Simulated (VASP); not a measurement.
# AlRu (Pm-3m) in VASP: a series of runs

The runs below take AlRu through relaxation of cell and atoms, single point, with PBEsol.

All numbers are computed with VASP 6.6.1; they aren't measurements. Logs are shortened: lines on timing, memory, paths and dates and some standing lists are left out, and cuts for length are marked.

## Step 1: The cell of the first run

The structure is cubic, space group Pm-3m (No. 221). Conventional cell: a = 2.970 Å, b = 2.970 Å, c = 2.970 Å, α = 90.00°, β = 90.00°, γ = 90.00°. Within 3.4 Å of Ru (site symmetry m-3m) lie 8 Al at 2.57 Å and 6 Ru at 2.97 Å. Within 3.4 Å of Al (site symmetry m-3m) lie 8 Ru at 2.57 Å and 6 Al at 2.97 Å.

## Step 2: Relaxation of cell and atoms, PBEsol

File INCAR:

```
SYSTEM = AlRu
PREC = Accurate
ENCUT = 500
EDIFF = 1E-7
ISMEAR = 0
SIGMA = 0.1
LREAL = .False.
LASPH = .True.
NELM = 120
ALGO = Normal
ISIF = 3
LWAVE = .False.
LCHARG = .False.
GGA = PS
IBRION = 2
NSW = 100
EDIFFG = -0.002
GGA_COMPAT = .False.
NELMIN = 4
```

File KPOINTS:

```
regular mesh
0
Gamma
  14 14 14
  0 0 0
```

File POSCAR:

```
AlRu
1.0
    2.9700000000      0.0000000000      0.0000000000
    0.0000000000      2.9700000000      0.0000000000
    0.0000000000      0.0000000000      2.9700000000
Ru Al
1 1
Direct
    0.0000000000      0.0000000000      0.0000000000
    0.5000000000      0.5000000000      0.5000000000
```

Potentials or basis: VASP PAW PBE potentials, release 64 (Ru_pv, Al).

The run is started by

```console
$ cat potpaw_PBE.64/Ru_pv/POTCAR potpaw_PBE.64/Al/POTCAR > POTCAR
$ mpirun -np 1 vasp_std > vasp.out
```

OUTCAR:

```text
SYSTEM = AlRu
   PREC = Accurate
   ENCUT = 500
   EDIFF = 1E-7
   ISMEAR = 0
   LREAL = .False.
   LASPH = .True.
   NELM = 120
   ISIF = 3
   GGA = PS
   IBRION = 2
   NSW = 100
   EDIFFG = -0.002
   NELMIN = 4

 ion  position               nearest neighbor table
   1  0.000  0.000  0.000-   2 2.57   2 2.57   2 2.57   2 2.57   2 2.57   2 2.57   2 2.57   2 2.57

   2  0.500  0.500  0.500-   1 2.57   1 2.57   1 2.57   1 2.57   1 2.57   1 2.57   1 2.57   1 2.57

  LATTYP: Found a simple cubic cell.
 ALAT       =     2.9700000000

  Lattice vectors:

 A1 = (   2.9700000000,   0.0000000000,   0.0000000000)
 A2 = (   0.0000000000,   2.9700000000,   0.0000000000)
 A3 = (   0.0000000000,   0.0000000000,   2.9700000000)

Analysis of symmetry for initial positions (statically):
=====================================================================
 Subroutine PRICEL returns:
 Original cell was already a primitive cell.

 Routine SETGRP: Setting up the symmetry group for a
 simple cubic supercell.

 Subroutine GETGRP returns: Found 48 space group operations
 (whereof 48 operations were pure point group operations)
 out of a pool of 48 trial point group operations.

The static configuration has the point symmetry O_h .

Analysis of symmetry for dynamics (positions and initial velocities):
=====================================================================
 Subroutine PRICEL returns:
 Original cell was already a primitive cell.

 Routine SETGRP: Setting up the symmetry group for a
 simple cubic supercell.

 Subroutine GETGRP returns: Found 48 space group operations
 (whereof 48 operations were pure point group operations)
 out of a pool of 48 trial point group operations.

The dynamic configuration has the point symmetry O_h .

 Subroutine INISYM returns: Found 48 space group operations
 (whereof 48 operations are pure point group operations),
 and found     1 'primitive' translations

----------------------------------------------------------------------------------------

                                     Primitive cell

  volume of cell :      26.1981

  direct lattice vectors                    reciprocal lattice vectors
     2.970000000  0.000000000  0.000000000     0.336700337  0.000000000  0.000000000
     0.000000000  2.970000000  0.000000000     0.000000000  0.336700337  0.000000000
     0.000000000  0.000000000  2.970000000     0.000000000  0.000000000  0.336700337

  length of vectors
[... 105 lines left out ...]
  Thomas-Fermi vector in A             =   2.538563
   LORBIT       =      0    0 simple, 1 ext, 2 COOP (PROOUT), +10 PAW based schemes
   GGA     = PS    functional components
   LHFCALC =     F    Hartree Fock is set to
   AEXX    =    0.0000 exact exchange contribution
   IVDW    =     0    specifies the selected vdW correction
   LEPSILON=     F    determine dielectric tensor
   LRPA    =     F    only Hartree local field effects (RPA)
 conjugate gradient relaxation of ions
 non-spin polarized calculation
 Gauss-broadening in eV      SIGMA  =   0.10
  energy-cutoff  :      500.00
  volume of cell :       26.20
 maximum number of plane-waves:       691
 NGX is ok and might be reduce to    24

--------------------------------------- Ionic step        1  -------------------------------------------

 number of electron      16.9999996 magnetization

 Free energy of the ion-electron system (eV)
  ---------------------------------------------------
  ext. energy  EPLUGINS =         0.00000000
  ---------------------------------------------------
  free energy    TOTEN  =       -15.51746914 eV

  energy without entropy =      -15.50827226  energy(sigma->0) =      -15.51287070

------------------------ aborting loop because EDIFF is reached ----------------------------------------

  FORCE on cell =-STRESS in cart. coord.  units (eV):
  Direction    XX          YY          ZZ          XY          YZ          ZX
  --------------------------------------------------------------------------------------
  -------------------------------------------------------------------------------------
  Total        0.2465411      0.2465411      0.2465411      0.0000000      0.0000000     -0.0000000
  in kB       15.0775399     15.0775399     15.0775399      0.0000000      0.0000000     -0.0000000
  external PRESSURE =      15.0775399 kB  Pullay stress =       0.0000000 kB
[... 59 lines left out ...]
--------------------------------------- Ionic step        3  -------------------------------------------

 number of electron      16.9999996 magnetization

 Free energy of the ion-electron system (eV)
  ---------------------------------------------------
  ext. energy  EPLUGINS =         0.00000000
  ---------------------------------------------------
  free energy    TOTEN  =       -15.51829344 eV

  energy without entropy =      -15.50900973  energy(sigma->0) =      -15.51365159

 E-fermi :  10.8079     XC(G=0): -12.7645

 val. band max:       10.7989094573   @ k =   0.5000   0.2857   0.1429
 cond. band min:      10.8190524402   @ k =   0.1429   0.0714   0.0714
 fundamental gap:      0.0201429829
 Fermi energy:        10.8079109876

 k-point     1 :       0.0000    0.0000    0.0000
  band No.  band energies     occupation
      1     -30.9047      2.00000
      2     -30.9047      2.00000
      3     -30.9047      2.00000
      4       1.0373      2.00000
      5       7.1377      2.00000
      6       7.1377      2.00000
      7      11.0051      0.00528
      8      11.0051      0.00528
      9      11.0051      0.00528
     10      16.9536      0.00000
     11      16.9536      0.00000
     12      16.9536      0.00000
[... 331 lines left out ...]
 k-point    24 :       0.3571    0.2143    0.0000
  band No.  band energies     occupation
      1     -31.0759      2.00000
      2     -30.9737      2.00000
      3     -30.8818      2.00000
      4       3.9222      2.00000
      5       6.8108      2.00000
      6       8.1937      2.00000
      7       9.1553      2.00000
      8       9.5985      2.00000
      9      10.4687      2.00000
     10      13.5085      0.00000
     11      17.2541      0.00000
     12      19.7547      0.00000

 [... further k-points ...]

------------------------ aborting loop because EDIFF is reached ----------------------------------------

  FORCE on cell =-STRESS in cart. coord.  units (eV):
  Direction    XX          YY          ZZ          XY          YZ          ZX
  --------------------------------------------------------------------------------------
  -------------------------------------------------------------------------------------
  Total       -0.0005737     -0.0005737     -0.0005737      0.0000000     -0.0000000      0.0000000
  in kB       -0.0348483     -0.0348483     -0.0348483      0.0000000     -0.0000000      0.0000000
  external PRESSURE =      -0.0348483 kB  Pullay stress =       0.0000000 kB
[... 17 lines left out ...]
  FREE ENERGIE OF THE ION-ELECTRON SYSTEM (eV)
  ---------------------------------------------------
  free  energy   TOTEN  =       -15.5182934444 eV

  energy  without entropy=      -15.5090097323  energy(sigma->0) =      -15.51365159

 reached required accuracy - stopping structural energy minimisation
```

OSZICAR:

```text
N       E                     dE             d eps       ncg     rms          rms(c)
DAV:   1     0.110274905819E+03    0.11027E+03   -0.92088E+03  2912   0.129E+03
DAV:   2    -0.138681713664E+02   -0.12414E+03   -0.11940E+03  3100   0.347E+02
DAV:   3    -0.162944096012E+02   -0.24262E+01   -0.23154E+01  3464   0.483E+01
[... 25 lines left out ...]
DAV:   3    -0.155183174272E+02    0.44595E-02   -0.15147E-02  3004   0.145E+00    0.168E-01
DAV:   4    -0.155182768936E+02    0.40534E-04   -0.11898E-03  2996   0.271E-01    0.410E-02
DAV:   5    -0.155182881808E+02   -0.11287E-04   -0.18899E-05  3520   0.404E-02    0.275E-02
DAV:   6    -0.155182935004E+02   -0.53196E-05   -0.84910E-06  3100   0.271E-02    0.180E-03
DAV:   7    -0.155182934444E+02    0.56013E-07   -0.21734E-07  3296   0.400E-03
   3 F= -.15518293E+02 E0= -.15513652E+02  d E =-.824308E-03
```

CONTCAR:

```text
AlRu
   1.00000000000000
     2.9766834372852240    0.0000000000000000   -0.0000000000000000
     0.0000000000000000    2.9766834372852240    0.0000000000000000
    -0.0000000000000000    0.0000000000000000    2.9766834372852240
  Ru              Al
     1     1
Direct
     0.0000000000000000    0.0000000000000000    0.0000000000000000
     0.5000000000000000    0.5000000000000000    0.5000000000000000

  0.00000000E+00  0.00000000E+00  0.00000000E+00
  0.00000000E+00  0.00000000E+00  0.00000000E+00
```

Run time: 40 s. Hardware: 1 thread of Intel Xeon 8481C, shared host; peak memory 0.17 GiB.

Results:

| Item | Value |
| --- | --- |
| Free energy | -15.5183 eV |
| Relaxed volume | 13.19 Å³/atom |
| Relaxed cell | a = 2.977 Å, b = 2.977 Å, c = 2.977 Å, α = 90.00°, β = 90.00°, γ = 90.00° |
| Space group after relaxing (to 0.1 Å) | Pm-3m (No. 221) |
| Energy gained by relaxing | 0.4 meV/atom |
| Ionic steps | 3 |
| Pressure after relaxing | 0.0 GPa |
| Band gap on the k mesh | zero (an odd number of electrons rules out a gap without spin polarisation) |

Step by step:
```tsv
step	energy change (eV)	largest force (eV/Å)	pressure (GPa)	volume (Å³)
1	0.0000	0.0000	1.51	26.20
2	0.0014	0.0000	-2.37	26.67
3	-0.0008	0.0000	0.00	26.38
```

Final structure:
```
Ru Al
1.0
     2.97668    0.00000    0.00000
     0.00000    2.97668    0.00000
     0.00000    0.00000    2.97668
Ru Al
1 1
Direct
  0.00000 0.00000 0.00000
  0.50000 0.50000 0.50000
```

Levels at points of the mesh, in eV from the Fermi level:
```
           k point  band 6  band 7  band 8  band 9  band 10  band 11  band 12
(0.00, 0.00, 0.00)   -3.67    0.20    0.20    0.20     6.15     6.15     6.15
(0.50, 0.00, 0.00)   -2.85   -1.63   -1.63    0.46     2.34     7.44    11.08
(0.50, 0.50, 0.00)   -1.38   -1.38   -1.19   -1.19     1.57     5.38     6.44
(0.50, 0.50, 0.50)   -4.71    1.67    1.67    2.70     4.14     4.14     4.14
```

Caveat: the PAW data sets were made with another functional, which shifts forces and pressure a little.

## Step 3: Single point, PBEsol

This run uses another cell than the first one, of 13.18 Å³/atom.

File INCAR:

```
PREC = Accurate
ENCUT = 500
EDIFF = 1E-6
ISMEAR = 0
SIGMA = 0.1
LREAL = F
LASPH = T
NELM = 120
ALGO = Normal
ISIF = 2
LWAVE = F
LCHARG = T
GGA = PS
LELF = T
LVHAR = T
NBANDS = 16
GGA_COMPAT = F
```

File KPOINTS:

```
Automatic mesh
0
Gamma
  14 14 14
```

File POSCAR:

```
AlRu
1.0
    2.9761987020      0.0000000000      0.0000000000
    0.0000000000      2.9761987020      0.0000000000
    0.0000000000      0.0000000000      2.9761987020
Ru Al
1 1
Direct
    0.0000000000      0.0000000000      0.0000000000
    0.5000000000      0.5000000000      0.5000000000
```

Potentials or basis: VASP PAW PBE potentials, release 64 (Ru_pv, Al).

The run is started by

```console
$ cat potpaw_PBE.64/Ru_pv/POTCAR potpaw_PBE.64/Al/POTCAR > POTCAR
$ mpirun -np 1 vasp_std > vasp.out
```

Wall time 28 s (1 thread of Intel Xeon 8481C, shared host); peak memory 0.17 GiB.

Results (log left out):

```yaml
Free_energy: -15.5184 eV
Pressure: 0.1 GPa
Band_gap_on_the_k_mesh: zero (an odd number of electrons rules out a gap without spin polarisation)
```

Levels at points of the mesh, in eV from the Fermi level:
| k point | band 6 | band 7 | band 8 | band 9 | band 10 | band 11 | band 12 | band 13 |
| --- | --- | --- | --- | --- | --- | --- | --- | --- |
| (0.00, 0.00, 0.00) | -3.67 | 0.20 | 0.20 | 0.20 | 6.15 | 6.15 | 6.15 | 11.09 |
| (0.50, 0.00, 0.00) | -2.85 | -1.63 | -1.63 | 0.46 | 2.34 | 7.44 | 11.08 | 11.08 |
| (0.50, 0.50, 0.00) | -1.38 | -1.38 | -1.19 | -1.19 | 1.57 | 5.38 | 6.44 | 10.72 |
| (0.50, 0.50, 0.50) | -4.72 | 1.67 | 1.67 | 2.70 | 4.14 | 4.14 | 4.14 | 8.72 |

Caveat: the PAW data sets were made with another functional, which shifts forces and pressure a little.

The gap in the log of VASP goes by the Fermi energy; the results here count the filled bands.